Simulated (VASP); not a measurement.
The system is Y.

```
Y
1.0
     0.00000    2.54612    2.54612
     2.54612    0.00000    2.54612
     2.54612    2.54612    0.00000
Y
1
Direct
  0.00000 0.00000 0.00000
```

This isn't the form of Y at room conditions, which is hcp.

```yaml
Program: VASP 6.6.1
Task: relaxation of cell and atoms
Functional: LDA
Potentials_or_basis: VASP PAW LDA potentials, release 64 (Y_sv)
Cutoff: 500 eV
k_mesh: 11 × 11 × 11
Occupations: fermi-dirac, width 0.1 eV
Spin: no spin polarisation
```

At the start: pressure -4.2 GPa; volume 33.01 Å³/atom.

**Question.** How do energy, volume and symmetry change on relaxing?

**Answer.** Over 3 steps the energy falls by 51.4 meV/atom and the volume is 29.43 Å³/atom (-10.8 %); space group Fm-3m (No. 225, to 0.1 Å) before and after.

The path:
```csv
step,energy change (eV),largest force (eV/Å),pressure (GPa),volume (Å³)
1,0.0000,0.0000,-4.25,33.01
2,-0.0505,0.0000,0.69,29.01
3,-0.0514,0.0000,0.01,29.43
```

Final structure:
```yaml
crystal:
  lattice:
    - [0.00000, 2.45055, 2.45055]
    - [2.45055, 0.00000, 2.45055]
    - [2.45055, 2.45055, 0.00000]
  atoms:
    - { symbol: Y, position: [0.00000, 0.00000, 0.00000] }
```

The LDA cell relaxation behind this needed 59 s on one MPI rank of Intel Xeon 8481C. Command: `mpirun -np 1 vasp_std > vasp.out`. The host was shared with other jobs.
